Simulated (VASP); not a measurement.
# Sc6As (Pm-3m) in VASP: single point with PBE

Aim: the single point of Sc6As with PBE.

Program: VASP 6.6.1. These are calculated values, not measurements. Logs are shortened: lines on timing, memory, paths and dates and some standing lists are left out, and cuts for length are marked.

**1. The cell of the first run**

The structure is cubic, space group Pm-3m (No. 221). Conventional cell: a = 7.040 Å, b = 7.040 Å, c = 7.040 Å, α = 90.00°, β = 90.00°, γ = 90.00°. Within 3.8 Å of Sc (site symmetry 4mm) lie 5 Sc at 2.88 to 2.94 Å.

The cell was generated, and may not be a known phase.

**2. Single point, PBE**

INCAR

```
SYSTEM = Sc6As
PREC = Accurate
ENCUT = 500
EDIFF = 1E-6
ISMEAR = 0
SIGMA = 0.2
LREAL = .False.
LASPH = .True.
NELM = 120
ALGO = Normal
ISIF = 2
LWAVE = .False.
LCHARG = .True.
GGA = PE
LELF = .True.
LVHAR = .True.
NBANDS = 44
GGA_COMPAT = .False.
```

KPOINTS

```
regular mesh
0
Gamma
  3 3 3
  0 0 0
```

POSCAR

```
Sc6As
1.0
    7.0395825758      0.0000000000      0.0000000000
    0.0000000000      7.0395825758      0.0000000000
    0.0000000000      0.0000000000      7.0395825758
Sc As
6 1
Direct
    0.2048486327      0.5000000000      0.5000000000
    0.5000000000      0.5000000000      0.7951513673
    0.5000000000      0.5000000000      0.2048486327
    0.5000000000      0.2048486327      0.5000000000
    0.5000000000      0.7951513673      0.5000000000
    0.7951513673      0.5000000000      0.5000000000
    0.0000000000      0.0000000000      0.0000000000
```

Potentials or basis: VASP PAW PBE potentials, release 64 (Sc_sv, As).

Command:

```bash
$ cat potpaw_PBE.64/Sc_sv/POTCAR potpaw_PBE.64/As/POTCAR > POTCAR
$ mpirun -np 1 vasp_std > vasp.out
```

OUTCAR:

```text
SYSTEM = Sc6As
   PREC = Accurate
   ENCUT = 500
   EDIFF = 1E-6
   ISMEAR = 0
   LREAL = .False.
   LASPH = .True.
   NELM = 120
   ISIF = 2
   GGA = PE

 ion  position               nearest neighbor table
   1  0.205  0.500  0.500-   6 2.88   3 2.94   4 2.94   5 2.94   2 2.94
   2  0.500  0.500  0.795-   3 2.88   1 2.94   4 2.94   5 2.94   6 2.94
   3  0.500  0.500  0.205-   2 2.88   1 2.94   4 2.94   5 2.94   6 2.94
   4  0.500  0.205  0.500-   5 2.88   2 2.94   3 2.94   1 2.94   6 2.94
   5  0.500  0.795  0.500-   4 2.88   2 2.94   3 2.94   1 2.94   6 2.94
   6  0.795  0.500  0.500-   1 2.88   2 2.94   3 2.94   4 2.94   5 2.94
   7  0.000  0.000  0.000-

  LATTYP: Found a simple cubic cell.
 ALAT       =     7.0395825758

  Lattice vectors:

 A1 = (   7.0395825758,   0.0000000000,   0.0000000000)
 A2 = (   0.0000000000,   7.0395825758,   0.0000000000)
 A3 = (   0.0000000000,   0.0000000000,   7.0395825758)

Analysis of symmetry for initial positions (statically):
=====================================================================
 Subroutine PRICEL returns:
 Original cell was already a primitive cell.

 Routine SETGRP: Setting up the symmetry group for a
 simple cubic supercell.

 Subroutine GETGRP returns: Found 48 space group operations
 (whereof 48 operations were pure point group operations)
 out of a pool of 48 trial point group operations.

The static configuration has the point symmetry O_h .

Analysis of symmetry for dynamics (positions and initial velocities):
=====================================================================
 Subroutine PRICEL returns:
 Original cell was already a primitive cell.

 Routine SETGRP: Setting up the symmetry group for a
 simple cubic supercell.

 Subroutine GETGRP returns: Found 48 space group operations
 (whereof 48 operations were pure point group operations)
 out of a pool of 48 trial point group operations.

The dynamic configuration has the point symmetry O_h .

 Subroutine INISYM returns: Found 48 space group operations
 (whereof 48 operations are pure point group operations),
 and found     1 'primitive' translations

----------------------------------------------------------------------------------------

                                     Primitive cell

  volume of cell :     348.8516

  direct lattice vectors                    reciprocal lattice vectors
     7.039582576  0.000000000  0.000000000     0.142053877  0.000000000  0.000000000
     0.000000000  7.039582576  0.000000000     0.000000000  0.142053877  0.000000000
     0.000000000  0.000000000  7.039582576     0.000000000  0.000000000  0.142053877

  length of vectors
     7.039582576  7.039582576  7.039582576     0.142053877  0.142053877  0.142053877

  position of ions in fractional coordinates (direct lattice)
     0.204848633  0.500000000  0.500000000
     0.500000000  0.500000000  0.795151367
     0.500000000  0.500000000  0.204848633
     0.500000000  0.204848633  0.500000000
     0.500000000  0.795151367  0.500000000
     0.795151367  0.500000000  0.500000000
     0.000000000  0.000000000  0.000000000

  ion indices of the primitive-cell ions
   primitive index   ion index
                 1           1
                 2           2
                 3           3
                 4           4
                 5           5
                 6           6
                 7           7

----------------------------------------------------------------------------------------

 KPOINTS: regular mesh

Automatic generation of k-mesh.
 Grid dimensions read from file:
 generate k-points for:    3    3    3

 Generating k-lattice:

  Cartesian coordinates                     Fractional coordinates (reciprocal lattice)
     0.047351292  0.000000000  0.000000000     0.333333333  0.000000000  0.000000000
     0.000000000  0.047351292  0.000000000     0.000000000  0.333333333  0.000000000
     0.000000000  0.000000000  0.047351292     0.000000000  0.000000000  0.333333333

  Length of vectors
     0.047351292  0.047351292  0.047351292

  Shift w.r.t. Gamma in fractional coordinates (k-lattice)
     0.000000000  0.000000000  0.000000000

 Subroutine IBZKPT returns following result:
 ===========================================

 Found      4 irreducible k-points:

 Following reciprocal coordinates:
            Coordinates               Weight
  0.000000  0.000000  0.000000      1.000000
  0.333333  0.000000  0.000000      6.000000
  0.333333  0.333333  0.000000     12.000000
  0.333333  0.333333  0.333333      8.000000
   k-points           NKPTS =      4   k-points in BZ     NKDIM =      4   number of bands    NBANDS=     44
   number of dos      NEDOS =    301   number of ions     NIONS =      7
   total plane-waves  NPLWV = 157464
   dimension x,y,z NGX =    54 NGY =   54 NGZ =   54
   dimension x,y,z NGXF=   108 NGYF=  108 NGZF=  108
   ions per type =               6   1
   NGX,Y,Z   is equivalent  to a cutoff of  12.75, 12.75, 12.75 a.u.
   NGXF,Y,Z  is equivalent  to a cutoff of  25.51, 25.51, 25.51 a.u.
 SYSTEM =  Sc6As
   PREC   = accura    normal or accurate (medium, high low for compatibility)
   ISTART =      0    job   : 0-new  1-cont  2-samecut
   ICHARG =      2    charge: 1-file 2-atom 10-const
   ISPIN  =      1    spin polarized calculation?
   LNONCOLLINEAR =      F non collinear calculations
   LSORBIT =      F    spin-orbit coupling
   LASPH  =      T    aspherical Exc in radial PAW
   ENCUT  =  500.0 eV  36.75 Ry    6.06 a.u.  12.83 12.83 12.83*2*pi/ulx,y,z
   NELM   =    120;   NELMIN=  2; NELMDL= -5     # of ELM steps
   EDIFF  = 0.1E-05   stopping-criterion for ELM
   LREAL  =      F    real-space projection
   EDIFFG = 0.1E-04   stopping-criterion for IOM
   NSW    =      0    number of steps for IOM
   IBRION =     -1    ionic relax: 0-MD 1-quasi-New 2-CG
   NFREE  =      0    steps in history (QN), initial steepest desc. (CG)
   ISIF   =      2    stress and relaxation
   ISYM   =      2    0-nonsym 1-usesym 2-fastsym
   POTIM  = 0.5000    time-step for ionic-motion
   TEBEG  =    0.0;   TEEND  =   0.0 temperature during run
   PSTRESS=    0.0 pullay stress
   NELECT =      71.0000    total number of electrons
   NUPDOWN=      -1.0000    fix difference up-down
   EMIN   =  10.00;   EMAX   =-10.00  energy-range for DOS
   EFERMI =   0.00;   METHOD = LEGACY
   ISMEAR =     0;   SIGMA  =   0.20  broadening in eV -4-tet -1-fermi 0-gaus
   EFERMI_NEDOS =   21; number of points for ismear=-14 and -15
   IALGO  =     38    algorithm
   IMIX   =      4    mixing-type and parameters
     AMIX     =   0.40;   BMIX     =  1.00
     AMIX_MAG =   1.60;   BMIX_MAG =  1.00
  volume/ion in A,a.u.               =      49.84       336.31
  Fermi-wavevector in a.u.,A,eV,Ry     =   0.962973  1.819755 12.616910  0.927317
  Thomas-Fermi vector in A             =   2.092478
   LORBIT       =      0    0 simple, 1 ext, 2 COOP (PROOUT), +10 PAW based schemes
   GGA     = PE    functional components
   LHFCALC =     F    Hartree Fock is set to
   AEXX    =    0.0000 exact exchange contribution
   IVDW    =     0    specifies the selected vdW correction
   LEPSILON=     F    determine dielectric tensor
   LRPA    =     F    only Hartree local field effects (RPA)
 non-spin polarized calculation
 Gauss-broadening in eV      SIGMA  =   0.20
  energy-cutoff  :      500.00
  volume of cell :      348.85
 maximum number of plane-waves:      8892
 NGX is ok and might be reduce to    54

 number of electron      70.9999974 magnetization

 Free energy of the ion-electron system (eV)
  ---------------------------------------------------
  ext. energy  EPLUGINS =         0.00000000
  ---------------------------------------------------
  free energy    TOTEN  =       -28.39944928 eV

  energy without entropy =      -27.97942196  energy(sigma->0) =      -28.18943562

 E-fermi :  -0.0491     XC(G=0):  -6.7933

 val. band max:       -0.0493189615   @ k =   0.3333   0.3333   0.0000
 cond. band min:      -0.0382023970   @ k =   0.3333   0.0000   0.0000
 fundamental gap:      0.0111165645
 Fermi energy:        -0.0490956579

 k-point     1 :       0.0000    0.0000    0.0000
  band No.  band energies     occupation
      1     -49.7649      2.00000
      2     -49.6649      2.00000
      3     -49.6649      2.00000
      4     -49.6547      2.00000
      5     -49.6547      2.00000
      6     -49.6547      2.00000
[... 36 lines left out ...]
     43       0.8847      0.00000
     44       0.8926      0.00000

 k-point     2 :       0.3333    0.0000    0.0000
  band No.  band energies     occupation
      1     -49.7574      2.00000
      2     -49.6915      2.00000
      3     -49.6648      2.00000
      4     -49.6547      2.00000
      5     -49.6547      2.00000
      6     -49.6356      2.00000
[... 36 lines left out ...]
     43       0.6731      0.00000
     44       0.6756      0.00000

 k-point     3 :       0.3333    0.3333    0.0000
  band No.  band energies     occupation
      1     -49.7490      2.00000
      2     -49.6929      2.00000
      3     -49.6887      2.00000
      4     -49.6547      2.00000
      5     -49.6469      2.00000
      6     -49.6264      2.00000
[... 36 lines left out ...]
     43       0.8522      0.00000
     44       0.8848      0.00000

 k-point     4 :       0.3333    0.3333    0.3333
  band No.  band energies     occupation
      1     -49.7395      2.00000
      2     -49.6929      2.00000
      3     -49.6929      2.00000
      4     -49.6805      2.00000
      5     -49.6264      2.00000
      6     -49.6264      2.00000
[... 36 lines left out ...]
     43       0.9055      0.00000
     44       0.9131      0.00000

------------------------ aborting loop because EDIFF is reached ----------------------------------------

  FORCE on cell =-STRESS in cart. coord.  units (eV):
  Direction    XX          YY          ZZ          XY          YZ          ZX
  --------------------------------------------------------------------------------------
  -------------------------------------------------------------------------------------
  Total        0.6353375      0.6353375      0.6353375     -0.0000000      0.0000000      0.0000000
  in kB        2.9179267      2.9179267      2.9179267     -0.0000000      0.0000000      0.0000000
  external PRESSURE =       2.9179267 kB  Pullay stress =       0.0000000 kB

 VOLUME and BASIS-vectors are now :
 -----------------------------------------------------------------------------
  energy-cutoff  :      500.00
  volume of cell :      348.85
      direct lattice vectors                 reciprocal lattice vectors
     7.039582576  0.000000000  0.000000000     0.142053877  0.000000000  0.000000000
     0.000000000  7.039582576  0.000000000     0.000000000  0.142053877  0.000000000
     0.000000000  0.000000000  7.039582576     0.000000000  0.000000000  0.142053877

 POSITION                                       TOTAL-FORCE (eV/Angst)
 -----------------------------------------------------------------------------------
      1.44205      3.51979      3.51979        -0.062215     -0.000000      0.000000
      3.51979      3.51979      5.59753        -0.000000     -0.000000      0.062215
      3.51979      3.51979      1.44205        -0.000000      0.000000     -0.062215
      3.51979      1.44205      3.51979        -0.000000     -0.062215     -0.000000
      3.51979      5.59753      3.51979        -0.000000      0.062215      0.000000
      5.59753      3.51979      3.51979         0.062215      0.000000      0.000000
      0.00000      0.00000      0.00000        -0.000000     -0.000000     -0.000000
 -----------------------------------------------------------------------------------
    total drift:                                0.000000      0.000000      0.000000

  FREE ENERGIE OF THE ION-ELECTRON SYSTEM (eV)
  ---------------------------------------------------
  free  energy   TOTEN  =       -28.3994492841 eV

  energy  without entropy=      -27.9794219567  energy(sigma->0) =      -28.18943562
```

It took 2.7 min on 1 thread of Intel Xeon (Emerald Rapids), shared host; peak memory 0.4 GiB.

Results:

```yaml
Free_energy: -28.3994 eV
Pressure: 0.3 GPa
Largest_force: 0.062 eV/Å
Band_gap_on_the_k_mesh: zero (an odd number of electrons rules out a gap without spin polarisation)
```

Forces in eV/Å, atoms in the order of the input:
```
Sc  -0.062  0.000  0.000
Sc   0.000  0.000  0.062
Sc   0.000  0.000 -0.062
Sc   0.000 -0.062  0.000
Sc   0.000  0.062  0.000
Sc   0.062  0.000  0.000
As   0.000  0.000  0.000
```

Levels at points of the mesh, in eV from the Fermi level:
| k point | band 33 | band 34 | band 35 | band 36 | band 37 | band 38 |
| --- | --- | --- | --- | --- | --- | --- |
| (0.00, 0.00, 0.00) | -0.33 | -0.33 | -0.33 | 0.07 | 0.07 | 0.07 |
